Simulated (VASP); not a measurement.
# Mg3TiN3 (R3m) in VASP: a series of runs

The runs below take Mg3TiN3 through single point, with PBE.

All numbers are computed with VASP 6.6.1; they aren't measurements. Logs are shortened: lines on timing, memory, paths and dates and some standing lists are left out, and cuts for length are marked.

## Step 1: The cell of the first run

It takes space group R3m (No. 160, trigonal). The conventional cell has a = 6.227 Å, b = 6.227 Å, c = 7.676 Å, α = 90.00°, β = 90.00°, γ = 120.00°. Mg (site symmetry m) has 4 N at 2.18 to 2.24 Å and 4 Ti at 2.95 to 3.31 Å and 8 Mg at 3.08 to 3.15 Å within 3.4 Å. Within 2.6 Å of Ti (site symmetry 3m) lie 6 N at 1.98 to 2.45 Å. Within 2.6 Å of N (site symmetry m) lie 2 Ti at 1.98 to 2.45 Å and 4 Mg at 2.18 to 2.24 Å.

## Step 2: Single point, PBE (12.28 Å³/atom)

Input file INCAR:

```
PREC = Accurate
ENCUT = 600
EDIFF = 1E-6
ISMEAR = 0
SIGMA = 0.1
LREAL = F
LASPH = T
NELM = 120
ALGO = Normal
ISIF = 2
LWAVE = F
LCHARG = F
GGA = PE
NBANDS = 26
GGA_COMPAT = F
```

Input file KPOINTS:

```
Automatic mesh
0
Gamma
  6 6 6
```

Input file POSCAR:

```
Mg3TiN3
1.0
    3.1137348485      1.7977156530      2.5585453968
   -3.1137348485      1.7977156530      2.5585453968
    0.0000000000     -3.5954313059      2.5585453969
Mg Ti N
3 1 3
Direct
    0.5023151932      0.9961244415      0.5023151932
    0.9961244415      0.5023151932      0.5023151932
    0.5023151932      0.5023151932      0.9961244415
    0.0304314169      0.0304314169      0.0304314169
    0.9956962254      0.4774961153      0.9956962254
    0.4774961153      0.9956962254      0.9956962254
    0.9956962254      0.9956962254      0.4774961153
```

Potentials or basis: VASP PAW PBE potentials, release 64 (Mg, Ti_sv, N).

The run is started by

```sh
$ cat potpaw_PBE.64/Mg/POTCAR potpaw_PBE.64/Ti_sv/POTCAR potpaw_PBE.64/N/POTCAR > POTCAR
$ mpirun -np 1 vasp_std > vasp.out
```

OUTCAR:

```text
PREC = Accurate
   ENCUT = 600
   EDIFF = 1E-6
   ISMEAR = 0
   LREAL = F
   LASPH = T
   NELM = 120
   ISIF = 2
   GGA = PE

 ion  position               nearest neighbor table
   1  0.502  0.996  0.502-   7 2.18   6 2.18   7 2.24   6 2.24   4 2.95   2 3.08   3 3.08   4 3.12
                             4 3.12   2 3.13   2 3.13   3 3.13   3 3.13   2 3.15   3 3.15
   2  0.996  0.502  0.502-   7 2.18   5 2.18   7 2.24   5 2.24   4 2.95   1 3.08   3 3.08   4 3.12
                             4 3.12   1 3.13   1 3.13   3 3.13   3 3.13   1 3.15   3 3.15
   3  0.502  0.502  0.996-   5 2.18   6 2.18   6 2.24   5 2.24   4 2.95   2 3.08   1 3.08   4 3.12
                             4 3.12   2 3.13   1 3.13   2 3.13   1 3.13   1 3.15   2 3.15
   4  0.030  0.030  0.030-   5 1.98   6 1.98   7 1.98   3 2.95   1 2.95   2 2.95   2 3.12   1 3.12
                             3 3.12   3 3.12   1 3.12   2 3.12
   5  0.996  0.477  0.996-   4 1.98   3 2.18   2 2.18   3 2.24   2 2.24
   6  0.477  0.996  0.996-   4 1.98   3 2.18   1 2.18   3 2.24   1 2.24
   7  0.996  0.996  0.477-   4 1.98   2 2.18   1 2.18   2 2.24   1 2.24

  LATTYP: Found a trigonal (rhomboedric) cell.
 ALAT       =     4.4128540451
 COS(alpha) =     0.0042412684

  Lattice vectors:

 A1 = (   3.1137348485,   1.7977156530,   2.5585453968)
 A2 = (  -3.1137348485,   1.7977156530,   2.5585453968)
 A3 = (   0.0000000000,  -3.5954313059,   2.5585453969)

Analysis of symmetry for initial positions (statically):
=====================================================================
 Subroutine PRICEL returns:
 Original cell was already a primitive cell.

 Routine SETGRP: Setting up the symmetry group for a
 trigonal (rhombohedral) supercell.

 Subroutine GETGRP returns: Found  6 space group operations
 (whereof  6 operations were pure point group operations)
 out of a pool of 12 trial point group operations.

The static configuration has the point symmetry C_3v.

Analysis of symmetry for dynamics (positions and initial velocities):
=====================================================================
 Subroutine PRICEL returns:
 Original cell was already a primitive cell.

 Routine SETGRP: Setting up the symmetry group for a
 trigonal (rhombohedral) supercell.

 Subroutine GETGRP returns: Found  6 space group operations
 (whereof  6 operations were pure point group operations)
 out of a pool of 12 trial point group operations.

The dynamic configuration has the point symmetry C_3v.

 Subroutine INISYM returns: Found  6 space group operations
 (whereof  6 operations are pure point group operations),
 and found     1 'primitive' translations

----------------------------------------------------------------------------------------

                                     Primitive cell

  volume of cell :      85.9304

  direct lattice vectors                    reciprocal lattice vectors
     3.113734849  1.797715653  2.558545397     0.160578862  0.092710249  0.130282360
    -3.113734849  1.797715653  2.558545397    -0.160578862  0.092710249  0.130282360
     0.000000000 -3.595431306  2.558545397     0.000000000 -0.185420499  0.130282360

  length of vectors
     4.412854045  4.412854045  4.412854045     0.226614772  0.226614772  0.226614772

  position of ions in fractional coordinates (direct lattice)
     0.502315193  0.996124442  0.502315193
     0.996124442  0.502315193  0.502315193
     0.502315193  0.502315193  0.996124442
     0.030431417  0.030431417  0.030431417
     0.995696225  0.477496115  0.995696225
     0.477496115  0.995696225  0.995696225
     0.995696225  0.995696225  0.477496115

  ion indices of the primitive-cell ions
   primitive index   ion index
                 1           1
                 2           2
                 3           3
                 4           4
                 5           5
                 6           6
                 7           7

----------------------------------------------------------------------------------------

 KPOINTS: Automatic mesh

Automatic generation of k-mesh.
 Grid dimensions read from file:
 generate k-points for:    6    6    6

 Generating k-lattice:

  Cartesian coordinates                     Fractional coordinates (reciprocal lattice)
     0.026763144  0.015451708  0.021713727     0.166666667 -0.000000000  0.000000000
    -0.026763144  0.015451708  0.021713727    -0.000000000  0.166666667  0.000000000
     0.000000000 -0.030903416  0.021713727    -0.000000000 -0.000000000  0.166666667

  Length of vectors
     0.037769129  0.037769129  0.037769129

  Shift w.r.t. Gamma in fractional coordinates (k-lattice)
     0.000000000  0.000000000  0.000000000

 Subroutine IBZKPT returns following result:
 ===========================================

 Found     32 irreducible k-points:

 Following reciprocal coordinates:
            Coordinates               Weight
  0.000000  0.000000  0.000000      1.000000
  0.166667 -0.000000  0.000000      6.000000
  0.333333  0.000000  0.000000      6.000000
  0.500000  0.000000  0.000000      3.000000
  0.166667  0.166667  0.000000      6.000000
  0.333333  0.166667  0.000000     12.000000
[... 16 lines left out ...]
  0.500000  0.500000  0.166667      6.000000
 -0.333333  0.500000  0.166667     12.000000
 [... further k-points ...]
   k-points           NKPTS =     32   k-points in BZ     NKDIM =     32   number of bands    NBANDS=     26
   number of dos      NEDOS =    301   number of ions     NIONS =      7
   total plane-waves  NPLWV =  46656
   dimension x,y,z NGX =    36 NGY =   36 NGZ =   36
   dimension x,y,z NGXF=    72 NGYF=   72 NGZF=   72
   ions per type =               3   1   3
   NGX,Y,Z   is equivalent  to a cutoff of  13.56, 13.56, 13.56 a.u.
   NGXF,Y,Z  is equivalent  to a cutoff of  27.12, 27.12, 27.12 a.u.
 SYSTEM =  unknown system
   PREC   = accura    normal or accurate (medium, high low for compatibility)
   ISTART =      0    job   : 0-new  1-cont  2-samecut
   ICHARG =      2    charge: 1-file 2-atom 10-const
   ISPIN  =      1    spin polarized calculation?
   LNONCOLLINEAR =      F non collinear calculations
   LSORBIT =      F    spin-orbit coupling
   LASPH  =      T    aspherical Exc in radial PAW
   ENCUT  =  600.0 eV  44.10 Ry    6.64 a.u.   8.81  8.81  8.81*2*pi/ulx,y,z
   NELM   =    120;   NELMIN=  2; NELMDL= -5     # of ELM steps
   EDIFF  = 0.1E-05   stopping-criterion for ELM
   LREAL  =      F    real-space projection
   EDIFFG = 0.1E-04   stopping-criterion for IOM
   NSW    =      0    number of steps for IOM
   IBRION =     -1    ionic relax: 0-MD 1-quasi-New 2-CG
   NFREE  =      0    steps in history (QN), initial steepest desc. (CG)
   ISIF   =      2    stress and relaxation
   ISYM   =      2    0-nonsym 1-usesym 2-fastsym
   POTIM  = 0.5000    time-step for ionic-motion
   TEBEG  =    0.0;   TEEND  =   0.0 temperature during run
   PSTRESS=    0.0 pullay stress
   NELECT =      33.0000    total number of electrons
   NUPDOWN=      -1.0000    fix difference up-down
   EMIN   =  10.00;   EMAX   =-10.00  energy-range for DOS
   EFERMI =   0.00;   METHOD = LEGACY
   ISMEAR =     0;   SIGMA  =   0.10  broadening in eV -4-tet -1-fermi 0-gaus
   EFERMI_NEDOS =   21; number of points for ismear=-14 and -15
   IALGO  =     38    algorithm
   IMIX   =      4    mixing-type and parameters
     AMIX     =   0.40;   BMIX     =  1.00
     AMIX_MAG =   1.60;   BMIX_MAG =  1.00
  volume/ion in A,a.u.               =      12.28        82.84
  Fermi-wavevector in a.u.,A,eV,Ry     =   1.189955  2.248689 19.265748  1.415992
  Thomas-Fermi vector in A             =   2.326050
   LORBIT       =      0    0 simple, 1 ext, 2 COOP (PROOUT), +10 PAW based schemes
   GGA     = PE    functional components
   LHFCALC =     F    Hartree Fock is set to
   AEXX    =    0.0000 exact exchange contribution
   IVDW    =     0    specifies the selected vdW correction
   LEPSILON=     F    determine dielectric tensor
   LRPA    =     F    only Hartree local field effects (RPA)
 non-spin polarized calculation
 Gauss-broadening in eV      SIGMA  =   0.10
  energy-cutoff  :      600.00
  volume of cell :       85.93
 maximum number of plane-waves:      2909
   NGX = 17   NGY = 17   NGZ = 17

 number of electron      33.0000001 magnetization

 Free energy of the ion-electron system (eV)
  ---------------------------------------------------
  ext. energy  EPLUGINS =         0.00000000
  ---------------------------------------------------
  free energy    TOTEN  =       -43.37845856 eV

  energy without entropy =      -43.36803314  energy(sigma->0) =      -43.37324585

 E-fermi :   5.3504     XC(G=0): -10.5339

 val. band max:        5.3348439943   @ k =   0.3333   0.1667   0.1667
 cond. band min:       5.4312497592   @ k =   0.3333   0.0000   0.0000
 fundamental gap:      0.0964057649
 Fermi energy:         5.3503953770

 k-point     1 :       0.0000    0.0000    0.0000
  band No.  band energies     occupation
      1     -52.2895      2.00000
      2     -28.5635      2.00000
      3     -28.5169      2.00000
      4     -28.5169      2.00000
      5      -9.4527      2.00000
      6      -7.9508      2.00000
[... 18 lines left out ...]
     25      11.8160      0.00000
     26      11.9219      0.00000

 k-point     2 :       0.1667   -0.0000    0.0000
  band No.  band energies     occupation
      1     -52.2895      2.00000
      2     -28.5642      2.00000
      3     -28.5185      2.00000
      4     -28.5167      2.00000
      5      -9.3463      2.00000
      6      -7.9889      2.00000
[... 18 lines left out ...]
     25      11.2260      0.00000
[... 608 lines left out ...]
     25      10.8773      0.00000
     26      12.9005      0.00000

 k-point    24 :      -0.3333    0.5000    0.1667
  band No.  band energies     occupation
      1     -52.2892      2.00000
      2     -28.5694      2.00000
      3     -28.5249      2.00000
      4     -28.5203      2.00000
      5      -8.4649      2.00000
      6      -8.1042      2.00000
[... 18 lines left out ...]
     25      10.5371      0.00000
     26      13.3048      0.00000

 [... further k-points ...]

------------------------ aborting loop because EDIFF is reached ----------------------------------------

  FORCE on cell =-STRESS in cart. coord.  units (eV):
  Direction    XX          YY          ZZ          XY          YZ          ZX
  --------------------------------------------------------------------------------------
  -------------------------------------------------------------------------------------
  Total       -3.2802989     -3.2802989     -3.2910936     -0.0000000      0.0000000      0.0000000
  in kB      -61.1613402    -61.1613402    -61.3626081     -0.0000000      0.0000000      0.0000000
  external PRESSURE =     -61.2284295 kB  Pullay stress =       0.0000000 kB

 VOLUME and BASIS-vectors are now :
 -----------------------------------------------------------------------------
  energy-cutoff  :      600.00
  volume of cell :       85.93
      direct lattice vectors                 reciprocal lattice vectors
     3.113734849  1.797715653  2.558545397     0.160578862  0.092710249  0.130282360
    -3.113734849  1.797715653  2.558545397    -0.160578862  0.092710249  0.130282360
     0.000000000 -3.595431306  2.558545397     0.000000000 -0.185420499  0.130282360

 POSITION                                       TOTAL-FORCE (eV/Angst)
 -----------------------------------------------------------------------------------
     -1.53759      0.88773      5.11902        -0.000214      0.000124     -0.001603
      1.53759      0.88773      5.11902         0.000214      0.000124     -0.001603
      0.00000     -1.77546      5.11902         0.000000     -0.000247     -0.001603
      0.00000      0.00000      0.23358         0.000000     -0.000000     -0.036724
      1.61354     -0.93158      6.31676        -0.020428      0.011794      0.013845
     -1.61354     -0.93158      6.31676         0.020428      0.011794      0.013845
      0.00000      1.86315      6.31676         0.000000     -0.023589      0.013845
 -----------------------------------------------------------------------------------
    total drift:                                0.000000     -0.000002      0.000655

  FREE ENERGIE OF THE ION-ELECTRON SYSTEM (eV)
  ---------------------------------------------------
  free  energy   TOTEN  =       -43.3784585574 eV

  energy  without entropy=      -43.3680331410  energy(sigma->0) =      -43.37324585
```

It took 50 s on 1 thread of AMD EPYC 9R45 (Zen 5), shared host; peak memory 0.23 GiB.

What came out:

* Free energy: -43.3785 eV
* Pressure: -6.1 GPa
* Largest force: 0.037 eV/Å
* Band gap on the k mesh: zero (an odd number of electrons rules out a gap without spin polarisation)

Forces on the atoms (eV/Å):
```
Mg   0.000  0.000 -0.002
Mg   0.000  0.000 -0.002
Mg   0.000  0.000 -0.002
Ti   0.000  0.000 -0.037
N   -0.020  0.012  0.014
N    0.020  0.012  0.014
N    0.000 -0.024  0.014
```

Caveat: the cell stands under tension; an odd number of electrons without spin polarisation forces a metal; a magnetic or distorted state may lie lower.

## Step 3: Single point, PBE (12.74 Å³/atom)

This run uses another cell than the first one, of 12.74 Å³/atom.

Input file INCAR:

```
ALGO = Normal
EDIFF = 1E-6
ENCUT = 600
GGA = PE
GGA_COMPAT = False
ISIF = 2
ISMEAR = 0
LASPH = True
LCHARG = True
LELF = True
LREAL = False
LVHAR = True
LWAVE = False
NBANDS = 26
NELM = 120
PREC = Accurate
SIGMA = 0.1
```

Input file KPOINTS:

```
k-points
0
Gamma
  6 6 6
```

Input file POSCAR:

```
Mg3TiN3
1.0
    3.1490956323      1.8181312111      2.5958016396
   -3.1490956323      1.8181312111      2.5958016396
    0.0000000000     -3.6362624220      2.5958016396
Mg Ti N
3 1 3
Direct
    0.5028430826      0.9958955410      0.5028430826
    0.9958955410      0.5028430826      0.5028430826
    0.5028430826      0.5028430826      0.9958955410
    0.0344064560      0.0344064560      0.0344064560
    0.9952611895      0.4735642697      0.9952611895
    0.4735642697      0.9952611895      0.9952611895
    0.9952611895      0.9952611895      0.4735642697
```

Potentials or basis: VASP PAW PBE potentials, release 64 (Mg, Ti_sv, N).

The run is started by

```sh
$ cat potpaw_PBE.64/Mg/POTCAR potpaw_PBE.64/Ti_sv/POTCAR potpaw_PBE.64/N/POTCAR > POTCAR
$ mpirun -np 1 vasp_std > vasp.out
```

It took 53 s on 1 thread of AMD EPYC 9R45 (Zen 5), shared host; peak memory 0.23 GiB.

The run converged. Its results:

* Free energy: -43.2251 eV
* Pressure: -8.9 GPa
* Largest force: 0.037 eV/Å
* Band gap on the k mesh: zero (an odd number of electrons rules out a gap without spin polarisation)

Forces in eV/Å, atoms in the order of the input:
```
Mg   0.000  0.000 -0.002
Mg   0.000  0.000 -0.002
Mg   0.000  0.000 -0.002
Ti   0.000  0.000 -0.037
N   -0.022  0.012  0.015
N    0.022  0.012  0.015
N    0.000 -0.025  0.015
```

Levels at points of the mesh, in eV from the Fermi level:
```csv
k point,band 15,band 16,band 17,band 18,band 19,band 20
"(0.00, 0.00, 0.00)",-1.58,-1.58,-1.47,1.15,1.15,1.42
"(0.50, 0.00, 0.00)",-1.85,-1.59,0.84,1.34,1.98,2.19
"(0.50, 0.50, 0.00)",-2.28,-1.17,0.20,1.86,2.07,2.37
"(0.50, 0.50, 0.50)",-1.18,-1.18,-1.14,2.00,2.15,2.15
```

Caveat: the cell stands under tension; an odd number of electrons without spin polarisation forces a metal; a magnetic or distorted state may lie lower.

## Step 4: Single point, PBE (11.23 Å³/atom)

This run uses another cell than the first one, of 11.23 Å³/atom.

Input file INCAR:

```
SYSTEM = Mg3TiN3
  PREC = Accurate
  ENCUT = 600
  EDIFF = 1E-6
  ISMEAR = 0
  SIGMA = 0.1
  LREAL = .False.
  LASPH = .True.
  NELM = 120
  ALGO = Normal
  ISIF = 2
  LWAVE = .False.
  LCHARG = .False.
  GGA = PE
  NBANDS = 26
  GGA_COMPAT = .False.
```

Input file KPOINTS:

```
Automatic mesh
0
Gamma
  6 6 6
  0 0 0
```

Input file POSCAR:

```
Mg3TiN3
1.0
    3.0284124003      1.7484547145      2.4750969732
   -3.0284124003      1.7484547145      2.4750969732
    0.0000000000     -3.4969094291      2.4750969732
Mg Ti N
3 1 3
Direct
    0.5011614423      0.9971498150      0.5011614423
    0.9971498150      0.5011614423      0.5011614423
    0.5011614423      0.5011614423      0.9971498150
    0.0194740391      0.0194740391      0.0194740391
    0.9968658987      0.4873962749      0.9968658987
    0.4873962749      0.9968658987      0.9968658987
    0.9968658987      0.9968658987      0.4873962749
```

The run is started by

```sh
$ cat potpaw_PBE.64/Mg/POTCAR potpaw_PBE.64/Ti_sv/POTCAR potpaw_PBE.64/N/POTCAR > POTCAR
$ mpirun -np 1 vasp_std > vasp.out
```

Run time: 99 s. Hardware: 1 thread of Intel Xeon (Emerald Rapids), shared host; peak memory 0.25 GiB.

It converged, with:

* Free energy: -43.4579 eV
* Pressure: 3.5 GPa
* Largest force: 0.023 eV/Å
* Band gap on the k mesh: zero (an odd number of electrons rules out a gap without spin polarisation)

Forces in eV/Å, atoms in the order of the input:
```
Mg   0.000  0.000 -0.002
Mg   0.000  0.000 -0.002
Mg   0.000  0.000 -0.002
Ti   0.000  0.000 -0.023
N   -0.013  0.007  0.009
N    0.013  0.007  0.009
N    0.000 -0.015  0.009
```

Levels at points of the mesh, in eV from the Fermi level:
| k point | band 15 | band 16 | band 17 | band 18 | band 19 | band 20 |
| --- | --- | --- | --- | --- | --- | --- |
| (0.00, 0.00, 0.00) | -1.38 | -1.27 | -1.27 | 0.46 | 0.46 | 0.66 |
| (0.50, 0.00, 0.00) | -1.61 | -1.43 | 0.63 | 0.96 | 1.98 | 2.06 |
| (0.50, 0.50, 0.00) | -2.47 | -1.29 | 0.19 | 1.96 | 2.02 | 2.49 |
| (0.50, 0.50, 0.50) | -1.30 | -1.30 | -1.28 | 2.20 | 2.25 | 2.25 |

Caveat: the cell stands under pressure; an odd number of electrons without spin polarisation forces a metal; a magnetic or distorted state may lie lower.

[end of part 1 of 2]

The gap in the log of VASP goes by the Fermi energy; the results here count the filled bands.